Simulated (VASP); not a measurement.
## HgTe: single point with PBE+D3(BJ)

The system is HgTe.

```
Hg Te
1.0
     4.52382    0.00000    0.00000
    -2.26191    3.91775    0.00000
     0.00000    0.00000   10.24981
Hg Te
3 3
Direct
  0.65125 0.65125 0.00000
  0.34875 0.00000 0.66667
  0.00000 0.34875 0.33333
  0.54357 0.54357 0.50000
  0.45643 0.00000 0.16667
  0.00000 0.45643 0.83333
```

- Program: VASP 6.6.1
- Task: single point
- Functional: PBE
- Dispersion: D3(BJ)
- Potentials or basis: VASP PAW PBE potentials, release 64 (Hg, Te)
- Cutoff: 520 eV
- k mesh: 12 × 12 × 4
- Occupations: gaussian, width 0.02 eV
- Spin: no spin polarisation
- Dipole correction: no
- Further INCAR settings: ALGO = Normal; EDIFF = 1e-06; NBANDS = 36

```yaml
Pressure: 0.1 GPa
Largest_force: 0.029 eV/Å
Band_gap_on_the_k_mesh: 0.41 eV, indirect (least direct gap 0.62 eV)
Dispersion_energy_per_atom: -0.413 eV
```

Forces on the atoms (eV/Å):
```
Hg  -0.004 -0.006  0.000
Hg   0.007  0.000  0.000
Hg  -0.004  0.006  0.000
Te   0.014  0.025  0.000
Te  -0.029  0.000  0.000
Te   0.014 -0.025  0.000
```

Levels at points of the mesh, in eV from the valence-band top:
```
           k point  band 24  band 25  band 26  band 27  band 28  band 29  band 30  band 31
(0.00, 0.00, 0.00)    -1.17    -0.23    -0.21    -0.21     0.41     2.14     2.14     3.31
(0.50, 0.00, 0.00)    -2.23    -1.50    -1.12    -0.90     0.47     1.33     1.68     2.88
(0.00, 0.00, 0.50)    -1.22    -0.24    -0.24     0.00     1.35     1.35     2.15     2.75
(0.50, 0.00, 0.50)    -2.02    -2.01    -1.15    -0.92     0.82     1.26     2.46     2.90
```

Run time: 4 min on 1 thread of Intel(R) Xeon(R) 6975P-C (Granite Rapids), on a shared host, peak memory 0.56 GiB.

Caveat: spin-orbit coupling is left out, which moves the levels of the heavy elements. As with any semilocal functional, this PBE gap is likely too small.
